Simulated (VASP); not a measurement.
# TaS2 in VASP: single point with PBE+D3(BJ)

Aim: the single point of TaS2 with PBE+D3(BJ).

Everything below comes from runs of VASP 6.6.1. Logs are shortened: lines on timing, memory, paths and dates and some standing lists are left out, and cuts for length are marked.

### Step 1. The cell of the first run

The cell holds a slab with vacuum, 3 atoms: a = 3.312 Å, b = 3.312 Å, c = 25.900 Å, α = 90.00°, β = 90.00°, γ = 120.00°.

### Step 2. Single point, PBE+D3(BJ)

File INCAR:

```
PREC = Accurate
ENCUT = 400
EDIFF = 1E-6
ISMEAR = 0
SIGMA = 0.04
LREAL = False
LASPH = True
NELM = 120
ALGO = Normal
ISIF = 2
LWAVE = False
LCHARG = True
LDIPOL = True
IDIPOL = 3
DIPOL = 0.5 0.5 0.361
GGA = PE
IVDW = 12
LELF = True
LVHAR = True
LVACPOTAV = True
NBANDS = 18
GGA_COMPAT = False
NELMDL = -8
```

File KPOINTS:

```
Automatic mesh
0
Gamma
  12 12 1
```

File POSCAR:

```
TaS2
1.0
    3.3115222693      0.0000000000      0.0000000000
   -1.6557611346      2.8678624104      0.0000000000
    0.0000000000      0.0000000000     25.9000000000
S Ta
2 1
Direct
    0.6666666667      0.3333333333      0.3006826319
    0.6666666667      0.3333333333      0.4215837913
    0.3333333333      0.6666666667      0.3612297808
```

Potentials or basis: VASP PAW PBE potentials, release 64 (S, Ta_pv).

On the command line:

```
$ cat potpaw_PBE.64/S/POTCAR potpaw_PBE.64/Ta_pv/POTCAR > POTCAR
$ mpirun -np 1 vasp_std > vasp.out
```

OUTCAR:

```text
PREC = Accurate
   ENCUT = 400
   EDIFF = 1E-6
   ISMEAR = 0
   LREAL = False
   LASPH = True
   NELM = 120
   ISIF = 2
   GGA = PE
   IVDW = 12
   NELMDL = -8
 IVDW          = 12

 ion  position               nearest neighbor table
   1  0.667  0.333  0.301-   3 2.47   3 2.47   3 2.47
   2  0.667  0.333  0.422-   3 2.47   3 2.47   3 2.47
   3  0.333  0.667  0.361-   2 2.47   2 2.47   2 2.47   1 2.47   1 2.47   1 2.47

  LATTYP: Found a hexagonal cell.
 ALAT       =     3.3115222693
 C/A-ratio  =     7.8211764541

  Lattice vectors:

 A1 = (   3.3115222693,   0.0000000000,   0.0000000000)
 A2 = (  -1.6557611346,   2.8678624104,   0.0000000000)
 A3 = (   0.0000000000,   0.0000000000,  25.9000000000)

Analysis of symmetry for initial positions (statically):
=====================================================================
 Subroutine PRICEL returns:
 Original cell was already a primitive cell.

 Routine SETGRP: Setting up the symmetry group for a
 hexagonal supercell.

 Subroutine GETGRP returns: Found  6 space group operations
 (whereof  6 operations were pure point group operations)
 out of a pool of 24 trial point group operations.

The static configuration has the point symmetry C_3v.

Analysis of symmetry for dynamics (positions and initial velocities):
=====================================================================
 Subroutine PRICEL returns:
 Original cell was already a primitive cell.

 Routine SETGRP: Setting up the symmetry group for a
 hexagonal supercell.

 Subroutine GETGRP returns: Found  6 space group operations
 (whereof  6 operations were pure point group operations)
 out of a pool of 24 trial point group operations.

The dynamic configuration has the point symmetry C_3v.

 Subroutine INISYM returns: Found  6 space group operations
 (whereof  6 operations are pure point group operations),
 and found     1 'primitive' translations

----------------------------------------------------------------------------------------

                                     Primitive cell

  volume of cell :     245.9720

  direct lattice vectors                    reciprocal lattice vectors
     3.311522269  0.000000000  0.000000000     0.301975925  0.174345882  0.000000000
    -1.655761135  2.867862410  0.000000000     0.000000000  0.348691763  0.000000000
     0.000000000  0.000000000 25.900000000     0.000000000  0.000000000  0.038610039

  length of vectors
     3.311522269  3.311522269 25.900000000     0.348691763  0.348691763  0.038610039

  position of ions in fractional coordinates (direct lattice)
     0.666666667  0.333333333  0.300682632
     0.666666667  0.333333333  0.421583791
     0.333333333  0.666666667  0.361229781

  ion indices of the primitive-cell ions
   primitive index   ion index
                 1           1
                 2           2
                 3           3

----------------------------------------------------------------------------------------

 KPOINTS: Automatic mesh

Automatic generation of k-mesh.
 Grid dimensions read from file:
 generate k-points for:   12   12    1

 Generating k-lattice:

  Cartesian coordinates                     Fractional coordinates (reciprocal lattice)
     0.025164660  0.014528823  0.000000000     0.083333333  0.000000000  0.000000000
     0.000000000  0.029057647  0.000000000     0.000000000  0.083333333  0.000000000
     0.000000000  0.000000000  0.038610039     0.000000000  0.000000000  1.000000000

  Length of vectors
     0.029057647  0.029057647  0.038610039

  Shift w.r.t. Gamma in fractional coordinates (k-lattice)
     0.000000000  0.000000000  0.000000000

 Subroutine IBZKPT returns following result:
 ===========================================

 Found     19 irreducible k-points:

 Following reciprocal coordinates:
            Coordinates               Weight
  0.000000  0.000000  0.000000      1.000000
  0.083333  0.000000  0.000000      6.000000
  0.166667  0.000000  0.000000      6.000000
  0.250000  0.000000  0.000000      6.000000
  0.333333  0.000000  0.000000      6.000000
  0.416667  0.000000  0.000000      6.000000
[... 11 lines left out ...]
  0.333333  0.250000  0.000000     12.000000
  0.333333  0.333333  0.000000      2.000000
   k-points           NKPTS =     19   k-points in BZ     NKDIM =     19   number of bands    NBANDS=     18
   number of dos      NEDOS =    301   number of ions     NIONS =      3
   total plane-waves  NPLWV = 103680
   dimension x,y,z NGX =    24 NGY =   24 NGZ =  180
   dimension x,y,z NGXF=    48 NGYF=   48 NGZF=  360
   ions per type =               2   1
   NGX,Y,Z   is equivalent  to a cutoff of  12.05, 12.05, 11.55 a.u.
   NGXF,Y,Z  is equivalent  to a cutoff of  24.10, 24.10, 23.11 a.u.
 SYSTEM =  unknown system
   PREC   = accura    normal or accurate (medium, high low for compatibility)
   ISTART =      0    job   : 0-new  1-cont  2-samecut
   ICHARG =      2    charge: 1-file 2-atom 10-const
   ISPIN  =      1    spin polarized calculation?
   LNONCOLLINEAR =      F non collinear calculations
   LSORBIT =      F    spin-orbit coupling
   LASPH  =      T    aspherical Exc in radial PAW
   ENCUT  =  400.0 eV  29.40 Ry    5.42 a.u.   5.40  5.40 42.24*2*pi/ulx,y,z
   NELM   =    120;   NELMIN=  2; NELMDL= -8     # of ELM steps
   EDIFF  = 0.1E-05   stopping-criterion for ELM
   LREAL  =      F    real-space projection
   EDIFFG = 0.1E-04   stopping-criterion for IOM
   NSW    =      0    number of steps for IOM
   IBRION =     -1    ionic relax: 0-MD 1-quasi-New 2-CG
   NFREE  =      0    steps in history (QN), initial steepest desc. (CG)
   ISIF   =      2    stress and relaxation
   ISYM   =      2    0-nonsym 1-usesym 2-fastsym
   POTIM  = 0.5000    time-step for ionic-motion
   TEBEG  =    0.0;   TEEND  =   0.0 temperature during run
   PSTRESS=    0.0 pullay stress
   NELECT =      23.0000    total number of electrons
   NUPDOWN=      -1.0000    fix difference up-down
   EMIN   =  10.00;   EMAX   =-10.00  energy-range for DOS
   EFERMI =   0.00;   METHOD = LEGACY
   ISMEAR =     0;   SIGMA  =   0.04  broadening in eV -4-tet -1-fermi 0-gaus
   EFERMI_NEDOS =   21; number of points for ismear=-14 and -15
   IALGO  =     38    algorithm
   IMIX   =      4    mixing-type and parameters
     AMIX     =   0.40;   BMIX     =  1.00
     AMIX_MAG =   1.60;   BMIX_MAG =  1.00
  volume/ion in A,a.u.               =      81.99       553.30
  Fermi-wavevector in a.u.,A,eV,Ry     =   0.743057  1.404174  7.512237  0.552134
  Thomas-Fermi vector in A             =   1.838082
   LORBIT       =      0    0 simple, 1 ext, 2 COOP (PROOUT), +10 PAW based schemes
   GGA     = PE    functional components
   LHFCALC =     F    Hartree Fock is set to
   AEXX    =    0.0000 exact exchange contribution
   IVDW    =    12    specifies the selected vdW correction
   LEPSILON=     F    determine dielectric tensor
   LRPA    =     F    only Hartree local field effects (RPA)
 non-spin polarized calculation
 Gauss-broadening in eV      SIGMA  =   0.04
  energy-cutoff  :      400.00
  volume of cell :      245.97
 maximum number of plane-waves:      4549
 NGX is ok and might be reduce to    24
   NGX = 11   NGY = 11   NGZ = 85

 number of electron      22.9999995 magnetization

 dipolmoment           0.000000      0.000000     -0.000608 electrons x Angstroem

 Free energy of the ion-electron system (eV)
  ---------------------------------------------------
  ext. energy  EPLUGINS =         0.00000000
  ---------------------------------------------------
  free energy    TOTEN  =       -23.20894327 eV

  energy without entropy =      -23.20748171  energy(sigma->0) =      -23.20821249

 E-fermi :  -3.3959     XC(G=0):  -2.8648

 val. band max:       -3.4526447498   @ k =   0.1667   0.1667   0.0000
 cond. band min:      -3.3918232060   @ k =   0.2500   0.0000   0.0000
 fundamental gap:      0.0608215438
 Fermi energy:        -3.3958867201

 k-point     1 :       0.0000    0.0000    0.0000
  band No.  band energies     occupation
      1     -37.9021      2.00000
      2     -37.7819      2.00000
      3     -37.7819      2.00000
      4     -17.4644      2.00000
      5     -15.8966      2.00000
      6      -9.0321      2.00000
[... 10 lines left out ...]
     17       1.3322      0.00000
     18       2.1981      0.00000

 k-point     2 :       0.0833    0.0000    0.0000
  band No.  band energies     occupation
      1     -37.8980      2.00000
      2     -37.8039      2.00000
      3     -37.7870      2.00000
      4     -17.3643      2.00000
      5     -15.8663      2.00000
      6      -8.9101      2.00000
[... 10 lines left out ...]
     17       1.7692      0.00000
     18       2.3287      0.00000

 k-point     3 :       0.1667    0.0000    0.0000
  band No.  band energies     occupation
      1     -37.8867      2.00000
      2     -37.8632      2.00000
      3     -37.8006      2.00000
      4     -17.0810      2.00000
      5     -15.7805      2.00000
      6      -8.5788      2.00000
[... 10 lines left out ...]
     17       2.4921      0.00000
     18       2.6999      0.00000

 k-point     4 :       0.2500    0.0000    0.0000
  band No.  band energies     occupation
      1     -37.9432      2.00000
      2     -37.8713      2.00000
      3     -37.8192      2.00000
      4     -16.6664      2.00000
      5     -15.6558      2.00000
      6      -8.2316      2.00000
[... 10 lines left out ...]
     17       3.0613      0.00000
     18       3.2737      0.00000

 k-point     5 :       0.3333    0.0000    0.0000
  band No.  band energies     occupation
      1     -38.0219      2.00000
      2     -37.8559      2.00000
      3     -37.8377      2.00000
      4     -16.2090      2.00000
      5     -15.5209      2.00000
      6      -8.5309      2.00000
[... 10 lines left out ...]
     17       3.3416      0.00000
     18       3.9516      0.00000

 k-point     6 :       0.4167    0.0000    0.0000
  band No.  band energies     occupation
      1     -38.0787      2.00000
      2     -37.8512      2.00000
      3     -37.8446      2.00000
      4     -15.8359      2.00000
      5     -15.4143      2.00000
      6      -8.9898      2.00000
[... 10 lines left out ...]
     17       2.5813      0.00000
     18       4.3338      0.00000

 k-point     7 :       0.5000    0.0000    0.0000
  band No.  band energies     occupation
      1     -38.0993      2.00000
      2     -37.8561      2.00000
      3     -37.8404      2.00000
      4     -15.6884      2.00000
      5     -15.3733      2.00000
      6      -9.1696      2.00000
[... 10 lines left out ...]
     17       2.0262      0.00000
     18       4.5849      0.00000

 k-point     8 :       0.0833    0.0833    0.0000
  band No.  band energies     occupation
      1     -37.8903      2.00000
      2     -37.8434      2.00000
      3     -37.7974      2.00000
      4     -17.1724      2.00000
      5     -15.8081      2.00000
      6      -8.6806      2.00000
[... 10 lines left out ...]
     17       2.3329      0.00000
     18       2.5796      0.00000
[... 124 lines left out ...]
     17       3.9215      0.00000
     18       4.3354      0.00000

 k-point    15 :       0.3333    0.1667    0.0000
  band No.  band energies     occupation
      1     -38.0599      2.00000
      2     -37.8971      2.00000
      3     -37.8404      2.00000
      4     -15.7028      2.00000
      5     -15.3593      2.00000
      6      -8.6765      2.00000
[... 10 lines left out ...]
     17       3.1868      0.00000
     18       4.8436      0.00000

 k-point    16 :       0.4167    0.1667    0.0000
  band No.  band energies     occupation
      1     -38.0736      2.00000
      2     -37.9057      2.00000
      3     -37.8368      2.00000
      4     -15.5738      2.00000
      5     -15.3200      2.00000
      6      -8.7875      2.00000
[... 10 lines left out ...]
     17       2.6882      0.00000
     18       5.2789      0.00000

 k-point    17 :       0.2500    0.2500    0.0000
  band No.  band energies     occupation
      1     -38.0412      2.00000
      2     -37.9163      2.00000
      3     -37.8404      2.00000
      4     -15.7075      2.00000
      5     -15.3546      2.00000
      6      -8.4407      2.00000
[... 10 lines left out ...]
     17       3.7630      0.00000
     18       4.7184      0.00000

 k-point    18 :       0.3333    0.2500    0.0000
  band No.  band energies     occupation
      1     -38.0452      2.00000
      2     -37.9479      2.00000
      3     -37.8348      2.00000
      4     -15.5075      2.00000
      5     -15.2877      2.00000
      6      -8.3973      2.00000
[... 10 lines left out ...]
     17       3.3482      0.00000
     18       4.5494      0.00000

 k-point    19 :       0.3333    0.3333    0.0000
  band No.  band energies     occupation
      1     -38.0216      2.00000
      2     -37.9848      2.00000
      3     -37.8327      2.00000
      4     -15.4351      2.00000
      5     -15.2594      2.00000
      6      -8.3925      2.00000
[... 10 lines left out ...]
     17       3.6787      0.00000
     18       3.9025      0.00000

------------------------ aborting loop because EDIFF is reached ----------------------------------------

 Edisp (eV)   -0.86591

 E8    (eV) :    -0.3949

  FORCE on cell =-STRESS in cart. coord.  units (eV):
  Direction    XX          YY          ZZ          XY          YZ          ZX
  --------------------------------------------------------------------------------------
  -------------------------------------------------------------------------------------
  Total       0.00214     0.00214     0.11634     0.00000     0.00000    -0.00000
  in kB       0.01393     0.01393     0.75780     0.00000     0.00000    -0.00000
  external pressure =        0.26 kB  Pullay stress =        0.00 kB

 VOLUME and BASIS-vectors are now :
 -----------------------------------------------------------------------------
  energy-cutoff  :      400.00
  volume of cell :      245.97
      direct lattice vectors                 reciprocal lattice vectors
     3.311522269  0.000000000  0.000000000     0.301975925  0.174345882  0.000000000
    -1.655761135  2.867862410  0.000000000     0.000000000  0.348691763  0.000000000
     0.000000000  0.000000000 25.900000000     0.000000000  0.000000000  0.038610039

 POSITION                                       TOTAL-FORCE (eV/Angst)
 -----------------------------------------------------------------------------------
      1.65576      0.95595      7.78768         0.000000      0.000000     -0.015725
      1.65576      0.95595     10.91902        -0.000000      0.000000      0.074965
     -0.00000      1.91191      9.35585         0.000000     -0.000000     -0.059240
 -----------------------------------------------------------------------------------
    total drift:                               -0.000000      0.000000     -0.000063

  FREE ENERGIE OF THE ION-ELECTRON SYSTEM (eV)
  ---------------------------------------------------
  free  energy   TOTEN  =       -24.0748542387 eV

  energy  without entropy=      -24.0733926782  energy(sigma->0) =      -24.07412346

 vacuum level on the upper side and lower side of the slab         2.488         2.500
```

Run time: 89 s. Hardware: 1 thread of Intel Xeon 8481C, shared host; peak memory 0.33 GiB.

Results:

```yaml
Free_energy: -24.0749 eV
Largest_force: 0.075 eV/Å
Band_gap_on_the_k_mesh: zero (an odd number of electrons rules out a gap without spin polarisation)
Dispersion_energy_per_atom: -0.289 eV
```

Forces on the atoms (eV/Å):
```
S    0.000  0.000 -0.016
S    0.000  0.000  0.075
Ta   0.000  0.000 -0.059
```

Levels at points of the mesh, in eV from the Fermi level:
```csv
k point,band 8,band 9,band 10,band 11,band 12,band 13,band 14,band 15
"(0.00, 0.00, 0.00)",-2.40,-1.59,-1.26,-1.26,0.98,3.32,3.32,3.39
"(0.50, 0.00, 0.00)",-3.83,-2.89,-1.60,-1.21,-0.28,3.71,4.08,4.50
```

Caveat: spin-orbit coupling is left out, which moves the levels of the heavy elements; an odd number of electrons without spin polarisation forces a metal; a magnetic or distorted state may lie lower.

The gap in the log of VASP goes by the Fermi energy; the results here count the filled bands.